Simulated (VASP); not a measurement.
# SiGe5 (I4/mmm) in VASP: single point with PBE

Aim: the single point of SiGe5 with PBE.

All numbers are computed with VASP 6.6.1; they aren't measurements. Logs are shortened: lines on timing, memory, paths and dates and some standing lists are left out, and cuts for length are marked.

## 1. The cell of the first run

Symmetry: I4/mmm, No. 139, tetragonal system. The conventional cell has a = 7.392 Å, b = 7.392 Å, c = 5.152 Å, α = 90.00°, β = 90.00°, γ = 90.00°. Si (site symmetry 4/mmm) has 6 Ge at 2.55 to 2.58 Å within 3.4 Å. Ge (site symmetry m2m) has 1 Si at 2.55 Å and 3 Ge at 2.58 to 2.68 Å within 3.4 Å. Within 3.4 Å of Ge (site symmetry 4/mmm) lie 2 Si at 2.58 Å and 4 Ge at 2.68 Å.

The cell was generated, and may not be a known phase.

## 2. Single point, PBE

INCAR

```
SYSTEM = SiGe5
ALGO = Normal
EDIFF = 1E-6
ENCUT = 500
GGA = PE
GGA_COMPAT = .False.
ISIF = 2
ISMEAR = 0
LASPH = .True.
LCHARG = .False.
LREAL = .False.
LWAVE = .False.
NBANDS = 46
NELM = 120
PREC = Accurate
SIGMA = 0.2
```

KPOINTS

```
k-points
0
Gamma
  4 4 4
  0 0 0
```

POSCAR

```
SiGe5
1.0
   -3.6959410200      3.6959410200      2.5760649331
    3.6959410200     -3.6959410200      2.5760649331
    3.6959410200      3.6959410200     -2.5760649331
Si Ge
1 5
Direct
    0.5000000000      0.5000000000      0.0000000000
    0.7438326893      0.7438326893      0.4876653787
    0.2561673107      0.2561673107      0.5123346213
    0.7438326893      0.2561673107      0.0000000000
    0.2561673107      0.7438326893      0.0000000000
    0.0000000000      0.0000000000      0.0000000000
```

Potentials or basis: VASP PAW PBE potentials, release 64 (Si, Ge_d).

The run is started by

```
$ cat potpaw_PBE.64/Si/POTCAR potpaw_PBE.64/Ge_d/POTCAR > POTCAR
$ mpirun -np 1 vasp_std > vasp.out
```

OUTCAR:

```text
SYSTEM = SiGe5
   EDIFF = 1E-6
   ENCUT = 500
   GGA = PE
   ISIF = 2
   ISMEAR = 0
   LASPH = .True.
   LREAL = .False.
   NELM = 120
   PREC = Accurate

 ion  position               nearest neighbor table
   1  0.500  0.500  0.000-   4 2.55   5 2.55   2 2.55   3 2.55   6 2.58   6 2.58
   2  0.744  0.744  0.488-   1 2.55   3 2.58   3 2.58   6 2.68
   3  0.256  0.256  0.512-   1 2.55   2 2.58   2 2.58   6 2.68
   4  0.744  0.256  0.000-   1 2.55   5 2.58   5 2.58   6 2.68
   5  0.256  0.744  0.000-   1 2.55   4 2.58   4 2.58   6 2.68
   6  0.000  0.000  0.000-   1 2.58   1 2.58   2 2.68   3 2.68   4 2.68   5 2.68

  LATTYP: Found a body centered tetragonal cell.
 ALAT       =     7.3918820400
 C/A-ratio  =     0.6969983880

  Lattice vectors:

 A1 = (  -3.6959410200,   3.6959410200,   2.5760649331)
 A2 = (   3.6959410200,  -3.6959410200,   2.5760649331)
 A3 = (   3.6959410200,   3.6959410200,  -2.5760649331)

Analysis of symmetry for initial positions (statically):
=====================================================================
 Subroutine PRICEL returns:
 Original cell was already a primitive cell.

 Routine SETGRP: Setting up the symmetry group for a
 body centered tetragonal supercell.

 Subroutine GETGRP returns: Found 16 space group operations
 (whereof 16 operations were pure point group operations)
 out of a pool of 16 trial point group operations.

The static configuration has the point symmetry D_4h.

Analysis of symmetry for dynamics (positions and initial velocities):
=====================================================================
 Subroutine PRICEL returns:
 Original cell was already a primitive cell.

 Routine SETGRP: Setting up the symmetry group for a
 body centered tetragonal supercell.

 Subroutine GETGRP returns: Found 16 space group operations
 (whereof 16 operations were pure point group operations)
 out of a pool of 16 trial point group operations.

The dynamic configuration has the point symmetry D_4h.

 Subroutine INISYM returns: Found 16 space group operations
 (whereof 16 operations are pure point group operations),
 and found     1 'primitive' translations

----------------------------------------------------------------------------------------

                                     Primitive cell

  volume of cell :     140.7560

  direct lattice vectors                    reciprocal lattice vectors
    -3.695941020  3.695941020  2.576064933     0.000000000  0.135283544  0.194094486
     3.695941020 -3.695941020  2.576064933     0.135283544  0.000000000  0.194094486
     3.695941020  3.695941020 -2.576064933     0.135283544  0.135283544  0.000000000

  length of vectors
     5.827183761  5.827183761  5.827183761     0.236588899  0.236588899  0.191319823

  position of ions in fractional coordinates (direct lattice)
     0.500000000  0.500000000  0.000000000
     0.743832689  0.743832689  0.487665379
     0.256167311  0.256167311  0.512334621
     0.743832689  0.256167311  0.000000000
     0.256167311  0.743832689  0.000000000
     0.000000000  0.000000000  0.000000000

  ion indices of the primitive-cell ions
   primitive index   ion index
                 1           1
                 2           2
                 3           3
                 4           4
                 5           5
                 6           6

----------------------------------------------------------------------------------------

 KPOINTS: k-points

Automatic generation of k-mesh.
 Grid dimensions read from file:
 generate k-points for:    4    4    4

 Generating k-lattice:

  Cartesian coordinates                     Fractional coordinates (reciprocal lattice)
     0.000000000  0.033820886  0.048523622     0.250000000  0.000000000  0.000000000
     0.033820886  0.000000000  0.048523622     0.000000000  0.250000000  0.000000000
     0.033820886  0.033820886  0.000000000     0.000000000  0.000000000  0.250000000

  Length of vectors
     0.059147225  0.059147225  0.047829956

  Shift w.r.t. Gamma in fractional coordinates (k-lattice)
     0.000000000  0.000000000  0.000000000

 Subroutine IBZKPT returns following result:
 ===========================================

 Found     13 irreducible k-points:

 Following reciprocal coordinates:
            Coordinates               Weight
  0.000000  0.000000  0.000000      1.000000
  0.250000  0.000000 -0.000000      8.000000
  0.500000  0.000000 -0.000000      4.000000
  0.250000  0.250000 -0.000000      8.000000
  0.500000  0.250000 -0.000000     16.000000
 -0.250000  0.250000  0.000000      4.000000
  0.500000  0.500000 -0.000000      2.000000
  0.250000  0.250000  0.250000      2.000000
 -0.250000  0.250000  0.250000      4.000000
  0.500000  0.500000  0.250000      4.000000
 -0.250000  0.500000  0.250000      8.000000
 -0.250000 -0.250000  0.250000      2.000000
  0.500000  0.500000  0.500000      1.000000
   k-points           NKPTS =     13   k-points in BZ     NKDIM =     13   number of bands    NBANDS=     46
   number of dos      NEDOS =    301   number of ions     NIONS =      6
   total plane-waves  NPLWV =  74088
   dimension x,y,z NGX =    42 NGY =   42 NGZ =   42
   dimension x,y,z NGXF=    84 NGYF=   84 NGZF=   84
   ions per type =               1   5
   NGX,Y,Z   is equivalent  to a cutoff of  11.98, 11.98, 11.98 a.u.
   NGXF,Y,Z  is equivalent  to a cutoff of  23.96, 23.96, 23.96 a.u.
 SYSTEM =  SiGe5
   PREC   = accura    normal or accurate (medium, high low for compatibility)
   ISTART =      0    job   : 0-new  1-cont  2-samecut
   ICHARG =      2    charge: 1-file 2-atom 10-const
   ISPIN  =      1    spin polarized calculation?
   LNONCOLLINEAR =      F non collinear calculations
   LSORBIT =      F    spin-orbit coupling
   LASPH  =      T    aspherical Exc in radial PAW
   ENCUT  =  500.0 eV  36.75 Ry    6.06 a.u.  10.62 10.62 10.62*2*pi/ulx,y,z
   NELM   =    120;   NELMIN=  2; NELMDL= -5     # of ELM steps
   EDIFF  = 0.1E-05   stopping-criterion for ELM
   LREAL  =      F    real-space projection
   EDIFFG = 0.1E-04   stopping-criterion for IOM
   NSW    =      0    number of steps for IOM
   IBRION =     -1    ionic relax: 0-MD 1-quasi-New 2-CG
   NFREE  =      0    steps in history (QN), initial steepest desc. (CG)
   ISIF   =      2    stress and relaxation
   ISYM   =      2    0-nonsym 1-usesym 2-fastsym
   POTIM  = 0.5000    time-step for ionic-motion
   TEBEG  =    0.0;   TEEND  =   0.0 temperature during run
   PSTRESS=    0.0 pullay stress
   NELECT =      74.0000    total number of electrons
   NUPDOWN=      -1.0000    fix difference up-down
   EMIN   =  10.00;   EMAX   =-10.00  energy-range for DOS
   EFERMI =   0.00;   METHOD = LEGACY
   ISMEAR =     0;   SIGMA  =   0.20  broadening in eV -4-tet -1-fermi 0-gaus
   EFERMI_NEDOS =   21; number of points for ismear=-14 and -15
   IALGO  =     38    algorithm
   IMIX   =      4    mixing-type and parameters
     AMIX     =   0.40;   BMIX     =  1.00
     AMIX_MAG =   1.60;   BMIX_MAG =  1.00
  volume/ion in A,a.u.               =      23.46       158.31
  Fermi-wavevector in a.u.,A,eV,Ry     =   1.321285  2.496866 23.752964  1.745794
  Thomas-Fermi vector in A             =   2.451050
   LORBIT       =      0    0 simple, 1 ext, 2 COOP (PROOUT), +10 PAW based schemes
   GGA     = PE    functional components
   LHFCALC =     F    Hartree Fock is set to
   AEXX    =    0.0000 exact exchange contribution
   IVDW    =     0    specifies the selected vdW correction
   LEPSILON=     F    determine dielectric tensor
   LRPA    =     F    only Hartree local field effects (RPA)
 non-spin polarized calculation
 Gauss-broadening in eV      SIGMA  =   0.20
  energy-cutoff  :      500.00
  volume of cell :      140.76
 maximum number of plane-waves:      3590
   NGX = 21   NGY = 21   NGZ = 21

 number of electron      74.0000001 magnetization

 Free energy of the ion-electron system (eV)
  ---------------------------------------------------
  ext. energy  EPLUGINS =         0.00000000
  ---------------------------------------------------
  free energy    TOTEN  =       -25.07520990 eV

  energy without entropy =      -25.05181246  energy(sigma->0) =      -25.06351118

 E-fermi :   4.5062     XC(G=0):  -9.7198

 val. band max:        4.4443248844   @ k =   0.0000   0.0000   0.0000
 cond. band min:       4.6084007486   @ k =   0.5000   0.5000   0.2500
 fundamental gap:      0.1640758643
 Fermi energy:         4.5061806225

 k-point     1 :       0.0000    0.0000    0.0000
  band No.  band energies     occupation
      1     -20.3128      2.00000
      2     -20.3123      2.00000
      3     -20.2737      2.00000
      4     -20.2307      2.00000
      5     -20.2217      2.00000
      6     -20.2215      2.00000
[... 38 lines left out ...]
     45       9.2974      0.00000
     46       9.7347      0.00000

 k-point     2 :       0.2500    0.0000   -0.0000
  band No.  band energies     occupation
      1     -20.2835      2.00000
      2     -20.2713      2.00000
      3     -20.2601      2.00000
      4     -20.2298      2.00000
      5     -20.2177      2.00000
      6     -20.2040      2.00000
[... 38 lines left out ...]
     45       9.7196      0.00000
     46      10.0367      0.00000

 k-point     3 :       0.5000    0.0000   -0.0000
  band No.  band energies     occupation
      1     -20.2753      2.00000
      2     -20.2291      2.00000
      3     -20.2116      2.00000
      4     -20.2019      2.00000
      5     -20.1968      2.00000
      6     -20.1857      2.00000
[... 38 lines left out ...]
     45       9.0874      0.00000
     46      10.1488      0.00000

 k-point     4 :       0.2500    0.2500   -0.0000
  band No.  band energies     occupation
      1     -20.2755      2.00000
      2     -20.2293      2.00000
      3     -20.2119      2.00000
      4     -20.2003      2.00000
      5     -20.1994      2.00000
      6     -20.1855      2.00000
[... 38 lines left out ...]
     45       8.7323      0.00000
     46       9.5317      0.00000

 k-point     5 :       0.5000    0.2500   -0.0000
  band No.  band energies     occupation
      1     -20.2812      2.00000
      2     -20.2683      2.00000
      3     -20.2628      2.00000
      4     -20.2282      2.00000
      5     -20.2110      2.00000
      6     -20.2031      2.00000
[... 38 lines left out ...]
     45      10.2967      0.00000
     46      10.4736      0.00000

 k-point     6 :      -0.2500    0.2500    0.0000
  band No.  band energies     occupation
      1     -20.3126      2.00000
      2     -20.3101      2.00000
      3     -20.2740      2.00000
      4     -20.2289      2.00000
      5     -20.2208      2.00000
      6     -20.2172      2.00000
[... 38 lines left out ...]
     45       9.6956      0.00000
     46       9.9085      0.00000

 k-point     7 :       0.5000    0.5000   -0.0000
  band No.  band energies     occupation
      1     -20.3125      2.00000
      2     -20.3074      2.00000
      3     -20.2747      2.00000
      4     -20.2274      2.00000
      5     -20.2193      2.00000
      6     -20.2189      2.00000
[... 38 lines left out ...]
     45       9.4975      0.00000
     46      10.5663      0.00000

 k-point     8 :       0.2500    0.2500    0.2500
  band No.  band energies     occupation
      1     -20.2775      2.00000
      2     -20.2271      2.00000
      3     -20.2080      2.00000
      4     -20.2003      2.00000
      5     -20.2003      2.00000
      6     -20.1814      2.00000
[... 38 lines left out ...]
     45       7.7166      0.00000
     46       9.6497      0.00000

 k-point     9 :      -0.2500    0.2500    0.2500
  band No.  band energies     occupation
      1     -20.3102      2.00000
      2     -20.3099      2.00000
      3     -20.2725      2.00000
      4     -20.2294      2.00000
      5     -20.2205      2.00000
      6     -20.2179      2.00000
[... 38 lines left out ...]
     45       9.3888      0.00000
     46       9.6843      0.00000

 k-point    10 :       0.5000    0.5000    0.2500
  band No.  band energies     occupation
      1     -20.3100      2.00000
      2     -20.3075      2.00000
      3     -20.2713      2.00000
      4     -20.2304      2.00000
      5     -20.2196      2.00000
      6     -20.2195      2.00000
[... 38 lines left out ...]
     45       9.4158      0.00000
     46       9.5095      0.00000

 k-point    11 :      -0.2500    0.5000    0.2500
  band No.  band energies     occupation
      1     -20.2740      2.00000
      2     -20.2676      2.00000
      3     -20.2643      2.00000
      4     -20.2313      2.00000
      5     -20.2101      2.00000
      6     -20.2036      2.00000
[... 38 lines left out ...]
     45      10.0985      0.00000
     46      10.1271      0.00000

 k-point    12 :      -0.2500   -0.2500    0.2500
  band No.  band energies     occupation
      1     -20.2739      2.00000
      2     -20.2315      2.00000
      3     -20.2151      2.00000
      4     -20.2002      2.00000
      5     -20.2002      2.00000
      6     -20.1842      2.00000
[... 38 lines left out ...]
     45       8.2232      0.00000
     46       8.6805      0.00000

 k-point    13 :       0.5000    0.5000    0.5000
  band No.  band energies     occupation
      1     -20.3075      2.00000
      2     -20.3075      2.00000
      3     -20.2674      2.00000
      4     -20.2338      2.00000
      5     -20.2201      2.00000
      6     -20.2201      2.00000
[... 38 lines left out ...]
     45       8.1723      0.00000
     46       8.1723      0.00000

------------------------ aborting loop because EDIFF is reached ----------------------------------------

  FORCE on cell =-STRESS in cart. coord.  units (eV):
  Direction    XX          YY          ZZ          XY          YZ          ZX
  --------------------------------------------------------------------------------------
  -------------------------------------------------------------------------------------
  Total       -0.0676230     -0.0676230     -0.2240615      0.0000000      0.0000000      0.0000000
  in kB       -0.7697299     -0.7697299     -2.5504154      0.0000000      0.0000000      0.0000000
  external PRESSURE =      -1.3632917 kB  Pullay stress =       0.0000000 kB

 VOLUME and BASIS-vectors are now :
 -----------------------------------------------------------------------------
  energy-cutoff  :      500.00
  volume of cell :      140.76
      direct lattice vectors                 reciprocal lattice vectors
    -3.695941020  3.695941020  2.576064933     0.000000000  0.135283544  0.194094486
     3.695941020 -3.695941020  2.576064933     0.135283544  0.000000000  0.194094486
     3.695941020  3.695941020 -2.576064933     0.135283544  0.135283544  0.000000000

 POSITION                                       TOTAL-FORCE (eV/Angst)
 -----------------------------------------------------------------------------------
      0.00000      0.00000      2.57606        -0.000000      0.000000     -0.000000
      1.80238      1.80238      2.57606        -0.008073     -0.008073     -0.000000
      1.89356      1.89356      0.00000         0.008073      0.008073      0.000000
     -1.80238      1.80238      2.57606         0.008073     -0.008073     -0.000000
      1.80238     -1.80238      2.57606        -0.008073      0.008073     -0.000000
      0.00000      0.00000      0.00000        -0.000000      0.000000     -0.000000
 -----------------------------------------------------------------------------------
    total drift:                                0.000000     -0.000000      0.000000

  FREE ENERGIE OF THE ION-ELECTRON SYSTEM (eV)
  ---------------------------------------------------
  free  energy   TOTEN  =       -25.0752098971 eV

  energy  without entropy=      -25.0518124624  energy(sigma->0) =      -25.06351118
```

Wall time 3.1 min (1 thread of Intel Xeon 8481C, shared host); peak memory 0.27 GiB.

Results:

* Free energy: -25.0752 eV
* Pressure: -0.1 GPa
* Largest force: 0.011 eV/Å
* Band gap on the k mesh: zero (bands 37 and 38 overlap by 2.60 eV)

Forces on the atoms (eV/Å):
```
Si   0.000  0.000  0.000
Ge  -0.008 -0.008  0.000
Ge   0.008  0.008  0.000
Ge   0.008 -0.008  0.000
Ge  -0.008  0.008  0.000
Ge   0.000  0.000  0.000
```

Levels at points of the mesh, in eV from the Fermi level:
| k point | band 34 | band 35 | band 36 | band 37 | band 38 | band 39 | band 40 | band 41 |
| --- | --- | --- | --- | --- | --- | --- | --- | --- |
| (0.00, 0.00, 0.00) | -3.87 | -3.45 | -3.45 | -0.06 | -0.06 | 0.51 | 3.22 | 3.89 |
| (0.50, 0.00, 0.00) | -1.76 | -1.58 | -0.65 | -0.60 | 0.87 | 0.93 | 1.82 | 1.95 |
| (0.50, 0.50, 0.00) | -2.56 | -1.66 | -1.54 | -1.50 | -1.35 | 0.75 | 1.10 | 2.44 |
| (0.50, 0.50, 0.50) | -1.68 | -1.68 | -1.04 | -0.94 | -0.06 | 0.80 | 0.80 | 1.62 |

Caveat: the k points lie up to 0.37 Å⁻¹ apart, too coarse for converged energies and pressures of a metal.

The gap in the log of VASP goes by the Fermi energy; the results here count the filled bands.